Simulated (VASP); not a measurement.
# Li4Nb4O11 (a cell with a defect) in VASP: a series of runs, part 2 of 2

VASP 6.6.1. Earlier steps stand in the parts before.

## (3) Single point, PBEsol

File INCAR:

```
PREC     = Accurate       # precision mode
ENCUT    = 520            # plane-wave cutoff, eV
EDIFF    = 1E-6           # SCF threshold, eV
ISMEAR   = 0              # smearing method
SIGMA    = 0.05           # smearing width, eV
LREAL    = Auto         
LASPH    = True           # aspherical terms in the spheres
NELM     = 100            # most SCF steps
ALGO     = Normal         # electronic algorithm
ISIF     = 2              # what is computed and relaxed
LWAVE    = False          # write WAVECAR
LCHARG   = False          # write CHGCAR
GGA      = PS             # functional
NBANDS   = 80             # bands
NELECT   = 128.0
```

File KPOINTS:

```
regular mesh
0
Gamma
  4 4 4
```

File POSCAR:

```
Li4Nb4O11
1.0
    5.1825903872      0.0000000000      0.0000000000
    0.0000000000      2.9921699552     -4.5492247954
    0.0000000000      5.9843399104      4.5492247953
Li Nb O
4 4 11
Direct
    0.0000000000      0.5000000000      0.2500000000
    0.5000000000      0.0000000000      0.7500000000
    0.0000000000      0.5000000000      0.7500000000
    0.5000000000      0.0000000000      0.2500000000
    0.0000000000      0.0000000000      0.0000000000
    0.5000000000      0.5000000000      0.5000000000
    0.0000000000      0.0000000000      0.5000000000
    0.5000000000      0.5000000000      0.0000000000
    0.8795714442      0.0000000000      0.2500000000
    0.3795714442      0.5000000000      0.7500000000
    0.8102142779      0.6897857221      0.9397857221
    0.8102142779      0.3102142779      0.5602142779
    0.3102142779      0.8102142779      0.0602142779
    0.1204285558      0.0000000000      0.7500000000
    0.6204285558      0.5000000000      0.2500000000
    0.6897857221      0.8102142779      0.5602142779
    0.1897857221      0.3102142779      0.0602142779
    0.0380578558      0.7444094688      0.4397857221
    0.6897857221      0.1897857221      0.9397857221
```

Potentials or basis: VASP PAW PBE potentials, release 64 (Li_sv, Nb_sv, O).

Command:

```sh
$ cat potpaw_PBE.64/Li_sv/POTCAR potpaw_PBE.64/Nb_sv/POTCAR potpaw_PBE.64/O/POTCAR > POTCAR
$ mpirun -np 1 vasp_std > vasp.out
```

Run time: 9.4 min. Hardware: 1 thread of Intel Xeon 6975P-C (Granite Rapids), shared host; peak memory 0.52 GiB.

The run converged. Its results:

| Quantity | Value |
| --- | --- |
| Free energy | -159.2777 eV |
| Largest force | 29.255 eV/Å |

Forces on the atoms (eV/Å):
```
Li   -0.603  -0.981  -0.552
Li    0.108   0.660   0.595
Li   -0.249   0.588   0.410
Li    0.732  -1.224  -0.529
Nb   -0.448   0.086   0.223
Nb    5.910   3.415  -0.714
Nb   -3.537  18.729 -13.336
Nb    0.379  -0.372  -0.193
O    -0.087   0.395  -1.871
O    -0.344  -2.799  -1.682
O    -0.360  -0.052   0.137
O    -4.085   1.270  -3.031
O     0.209   0.169   0.389
O     0.600  -0.695  -0.889
O    -1.419   1.988   1.930
O    -5.237  -0.363   1.474
O     0.325   0.506   0.091
O     8.334 -21.602  17.883
O    -0.229   0.281  -0.334
```

Levels at points of the mesh, in eV from the Fermi level:
| k point | band 61 | band 62 | band 63 | band 64 | band 65 | band 66 | band 67 | band 68 |
| --- | --- | --- | --- | --- | --- | --- | --- | --- |
| (0.00, 0.00, 0.00) | -0.73 | -0.46 | -0.41 | -0.27 | 0.34 | 1.23 | 1.63 | 1.77 |
| (0.50, 0.00, 0.00) | -0.99 | -0.46 | -0.35 | -0.31 | 0.70 | 1.47 | 1.70 | 1.94 |
| (0.00, 0.50, 0.00) | -1.07 | -0.47 | -0.42 | -0.38 | 1.14 | 1.35 | 1.71 | 1.95 |
| (0.50, 0.50, 0.00) | -0.98 | -0.87 | -0.84 | -0.66 | 0.54 | 1.08 | 1.61 | 1.72 |
| (0.00, 0.00, 0.50) | -0.72 | -0.46 | -0.39 | -0.25 | 0.32 | 1.22 | 2.09 | 2.25 |
| (0.50, 0.00, 0.50) | -0.77 | -0.50 | -0.41 | -0.32 | 0.61 | 1.52 | 2.03 | 2.27 |
| (0.00, 0.50, 0.50) | -0.81 | -0.51 | -0.43 | -0.42 | 0.95 | 1.39 | 2.09 | 2.28 |
| (0.50, 0.50, 0.50) | -0.99 | -0.91 | -0.85 | -0.65 | 0.51 | 1.11 | 2.12 | 2.26 |

Caveat: the cell carries a net charge on a neutralising background, which shifts energy and pressure; the cell differs from its parent crystal (atoms taken out, atom 18 moved -0.167 of the way to it and -0.700 Å across, host rigid); the cell is charged against a uniform background, so pressure and absolute levels hang on convention; atoms lie so close that the PAW spheres overlap strongly, which falsifies energies and pressures; the PAW data sets were made with another functional, which shifts forces and pressure a little.

## (4) Single point, PBEsol

File INCAR:

```
SYSTEM = Li4Nb4O11
ALGO = Normal
EDIFF = 1E-7
ENCUT = 520
GGA = PS
ISIF = 2
ISMEAR = 0
LASPH = .TRUE.
LCHARG = .FALSE.
LREAL = Auto
LWAVE = .FALSE.
NBANDS = 80
NELECT = 128.0
NELM = 100
PREC = Accurate
SIGMA = 0.05
```

File KPOINTS:

```
k-points
0
G
  4 4 4
  0 0 0
```

Changes to POSCAR since step 3:

```diff
@@ -25,3 +25,3 @@
     0.1897857221      0.3102142779      0.0602142779
-    0.0380578558      0.7444094688      0.4397857221
+    0.1258324090      0.7635616723      0.4397857221
     0.6897857221      0.1897857221      0.9397857221
```

Command:

```sh
$ cat potpaw_PBE.64/Li_sv/POTCAR potpaw_PBE.64/Nb_sv/POTCAR potpaw_PBE.64/O/POTCAR > POTCAR
$ mpirun -np 1 vasp_std > vasp.out
```

Wall time 20 min (1 thread of Intel Xeon 8481C, shared host); peak memory 0.53 GiB.

The run converged. Its results:

* Free energy: -161.6418 eV
* Largest force: 25.479 eV/Å

Forces in eV/Å, atoms in the order of the input:
```
Li   -0.431  -0.624  -0.642
Li    0.118   0.644   0.594
Li   -0.256   0.597   0.418
Li    0.604  -1.206  -0.421
Nb   -0.325  -0.147   0.106
Nb    5.511   3.307  -1.100
Nb  -10.870  14.436  -8.932
Nb    0.378  -0.249  -0.180
O    -0.093   0.748  -0.818
O    -0.317  -2.812  -1.679
O    -0.321  -0.012   0.105
O    -3.600   1.593  -3.386
O     0.174   0.076   0.340
O     0.429  -0.572  -0.991
O    -1.249   1.932   1.919
O    -2.440  -1.191   1.070
O     0.251   0.478   0.143
O    12.670 -17.285  13.779
O    -0.231   0.288  -0.326
```

Levels at points of the mesh, in eV from the Fermi level:
```tsv
k point	band 62	band 63	band 64	band 65	band 66	band 67
(0.00, 0.00, 0.00)	-0.51	-0.46	-0.35	0.40	1.01	1.54
(0.50, 0.00, 0.00)	-0.56	-0.49	-0.36	0.78	1.47	1.74
(0.00, 0.50, 0.00)	-0.62	-0.50	-0.44	1.06	1.37	1.66
(0.50, 0.50, 0.00)	-0.90	-0.89	-0.84	0.60	0.97	1.53
(0.00, 0.00, 0.50)	-0.50	-0.42	-0.31	0.36	1.00	2.04
(0.50, 0.00, 0.50)	-0.61	-0.47	-0.36	0.69	1.65	1.97
(0.00, 0.50, 0.50)	-0.65	-0.48	-0.46	0.86	1.44	2.02
(0.50, 0.50, 0.50)	-0.96	-0.90	-0.84	0.55	1.00	2.07
```

Caveat: the cell carries a net charge on a neutralising background, which shifts energy and pressure; the cell differs from its parent crystal (atoms taken out, atom 18 moved -0.167 of the way to it and -0.233 Å across, host rigid); the cell is charged against a uniform background, so pressure and absolute levels hang on convention; atoms lie so close that the PAW spheres overlap strongly, which falsifies energies and pressures; the PAW data sets were made with another functional, which shifts forces and pressure a little.

## (5) Single point, PBEsol

File INCAR:

```
  PREC = Accurate
  ENCUT = 520
  EDIFF = 1E-6
  ISMEAR = 0
  SIGMA = 0.05
  LREAL = Auto
  LASPH = True
  NELM = 80
  ALGO = Normal
  ISIF = 2
  LWAVE = False
  LCHARG = True
  GGA = PS
  LELF = True
  LVHAR = True
  NBANDS = 80
  NELECT = 128.0
```

File KPOINTS:

```
regular mesh
0
Gamma
  4 4 4
```

Changes to POSCAR since step 4:

```diff
@@ -25,3 +25,3 @@
     0.1897857221      0.3102142779      0.0602142779
-    0.1258324090      0.7635616723      0.4397857221
+    0.2299245598      0.5231357221      0.4397857221
     0.6897857221      0.1897857221      0.9397857221
```

Command:

```sh
$ cat potpaw_PBE.64/Li_sv/POTCAR potpaw_PBE.64/Nb_sv/POTCAR potpaw_PBE.64/O/POTCAR > POTCAR
$ mpirun -np 1 vasp_std > vasp.out
```

Run time: 9.9 min. Hardware: 1 thread of Intel Xeon 6975P-C (Granite Rapids), shared host; peak memory 0.52 GiB.

Results (log left out):

```
Free energy   : -161.7299 eV
Largest force : 24.031 eV/Å
```

Forces in eV/Å, atoms in the order of the input:
```
Li   -0.615  -1.040  -0.519
Li    0.340   0.737   0.572
Li    0.022   0.481   0.410
Li    0.686  -1.228  -0.647
Nb   -0.362  -0.196  -0.226
Nb   21.931   6.411   3.604
Nb   -6.572   2.752   0.103
Nb    0.294  -0.362  -0.036
O     1.279   2.070   1.888
O     0.085  -0.475   0.106
O     0.187   0.310  -0.388
O     2.839  -2.985   3.497
O    -0.180   0.557   0.042
O     0.426  -2.940  -1.936
O     0.387   0.308   0.709
O     1.788   0.474  -1.935
O    -0.113  -0.090   0.460
O   -22.788  -4.755  -5.967
O     0.367  -0.029   0.264
```

Levels at points of the mesh, in eV from the Fermi level:
```
           k point  band 60  band 61  band 62  band 63  band 64  band 65  band 66  band 67  band 68  band 69
(0.00, 0.00, 0.00)    -0.97    -0.96    -0.47    -0.44    -0.33     0.60     1.16     1.47     1.68     2.50
(0.50, 0.00, 0.00)    -1.14    -0.90    -0.85    -0.45    -0.32     0.52     1.52     1.72     2.17     2.60
(0.00, 0.50, 0.00)    -1.12    -0.98    -0.83    -0.44    -0.41     0.99     1.57     1.71     1.94     2.78
(0.50, 0.50, 0.00)    -1.16    -0.93    -0.92    -0.84    -0.82     0.50     1.42     1.52     1.63     2.47
(0.00, 0.00, 0.50)    -1.01    -0.91    -0.43    -0.39    -0.28     0.56     1.14     1.95     2.19     2.50
(0.50, 0.00, 0.50)    -0.90    -0.70    -0.61    -0.44    -0.32     0.48     1.83     2.06     2.20     2.66
(0.00, 0.50, 0.50)    -0.88    -0.74    -0.65    -0.43    -0.41     1.06     1.52     1.98     2.15     3.14
(0.50, 0.50, 0.50)    -1.18    -0.96    -0.93    -0.88    -0.80     0.46     1.50     1.97     2.16     3.05
```

Caveat: the cell carries a net charge on a neutralising background, which shifts energy and pressure; the cell differs from its parent crystal (atoms taken out, atom 18 moved 0.333 of the way to it and +0.000 Å across, host rigid); the cell is charged against a uniform background, so pressure and absolute levels hang on convention; atoms lie so close that the PAW spheres overlap strongly, which falsifies energies and pressures; the PAW data sets were made with another functional, which shifts forces and pressure a little.
